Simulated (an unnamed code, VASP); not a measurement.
**Two plane-wave programs on SrO**

POSCAR

```
SrO
1.0
    3.6486256868      0.0000000000      0.0000000000
   -1.8243128434      3.1598025336      0.0000000000
    0.0000000000      0.0000000000      5.9581186232
Sr O
2 2
Direct
    0.0000000000      0.0000000000      0.0000000000
    0.3333333333      0.6666666667      0.5000000000
    0.6666666667      0.3333333333      0.2500000000
    0.6666666667      0.3333333333      0.7500000000
```

Contents of INCAR.step1:

```
SYSTEM = SrO
PREC     = Accurate       ! precision mode
ENCUT    = 600            ! plane-wave cutoff, eV
ISMEAR   = 0              ! smearing method
SIGMA    = 0.02           ! smearing width, eV
LREAL    = .False.        ! projectors in reciprocal space
LASPH    = .True.         ! aspherical terms in the spheres
NELM     = 100            ! most SCF steps
GGA      = PE             ! functional
ALGO     = Normal         ! electronic algorithm
EDIFF    = 1E-4           ! SCF threshold, eV
LWAVE    = .True.         ! write WAVECAR
LCHARG   = .False.        ! write CHGCAR
```

Contents of INCAR.step2:

```
SYSTEM = SrO
PREC     = Accurate       ! precision mode
ENCUT    = 600            ! plane-wave cutoff, eV
EDIFF    = 1E-6           ! SCF threshold, eV
ISMEAR   = 0              ! smearing method
SIGMA    = 0.02           ! smearing width, eV
LREAL    = .False.        ! projectors in reciprocal space
LASPH    = .True.         ! aspherical terms in the spheres
NELM     = 100            ! most SCF steps
ALGO     = Normal         ! electronic algorithm
ISIF     = 3              ! what is computed and relaxed
LWAVE    = .False.        ! write WAVECAR
LCHARG   = .False.        ! write CHGCAR
METAGGA  = R2SCAN         ! meta-GGA
LMIXTAU  = .True.       
IBRION   = 2              ! ionic algorithm
NSW      = 65             ! ionic steps
EDIFFG   = -0.01          ! ionic threshold
ISTART   = 1
```

The input KPOINTS:

```
Automatic mesh
0
Gamma
  6 6 6
  0 0 0
```

Input for the unnamed code:

```yaml
crystal:
  lattice:
    - [3.6486256868, 0.0, 0.0]
    - [-1.8243128434, 3.1598025336, 0.0]
    - [0.0, 0.0, 5.9581186232]
  atoms:
    - { symbol: Sr, position: [0.0, 0.0, 0.0] }
    - { symbol: O, position: [0.6666666667, 0.3333333333, 0.25] }
    - { symbol: Sr, position: [0.3333333333, 0.6666666667, 0.5] }
    - { symbol: O, position: [0.6666666667, 0.3333333333, 0.75] }
basis:
  ecutwfc: 500
kpoints:
  mp_grid: { grid: [6, 6, 6] }
hamiltonian:
  xc: r2scan
scf:
  occupations: { method: gaussian, width: 0.02 }
output:
  forces: true
  stress: true
  eigenvalues: true
  populations: true
relax:
  adjacent_minimum: "off"
  f_tol: 0.01
  max_steps: 45
  cell: { stress_tol: 0.05 }
```

Alike in both runs: task relaxation of cell and atoms; functional r2SCAN; k mesh 6 × 6 × 6; occupations gaussian, width 0.02 eV; no spin polarisation.

|  | VASP | unnamed code |
| --- | --- | --- |
| version | VASP 6.6.1 | unnamed code |
| potentials or method | VASP PAW PBE potentials, release 64 (Sr_sv, O) | scalar-relativistic, plane waves, PAW |
| plane-wave cutoff (eV) | 600 | 500 |
| valence electrons in the cell | 32 | 32 |

VASP gave:

* gap on the k mesh at the Fermi level, each at its own relaxed structure (eV): 3.49
* relaxed volume (Å³/atom): 17.00

Problem. Which values does the unnamed code return?

Solution. gap on the k mesh at the Fermi level, each at its own relaxed structure (eV): 3.54; relaxed volume (Å³/atom): 16.91.

VASP's potentials were made for PBE, not for r2SCAN.

Time and hardware:

- unnamed code: 14 s of wall time on 1 thread of an Intel Xeon 6975P-C (Granite Rapids), started by `dft run input.yaml --threads 1 --pin off --max-ram 2560MiB --backend cpu --events-out ev --progress --plain --runs-dir out`.

Each run was timed once on a host shared with other jobs, which can slow it. The unnamed code's time covers its whole relaxation, of 5 steps. The unnamed code was a development build. These times show the scale of the cost.
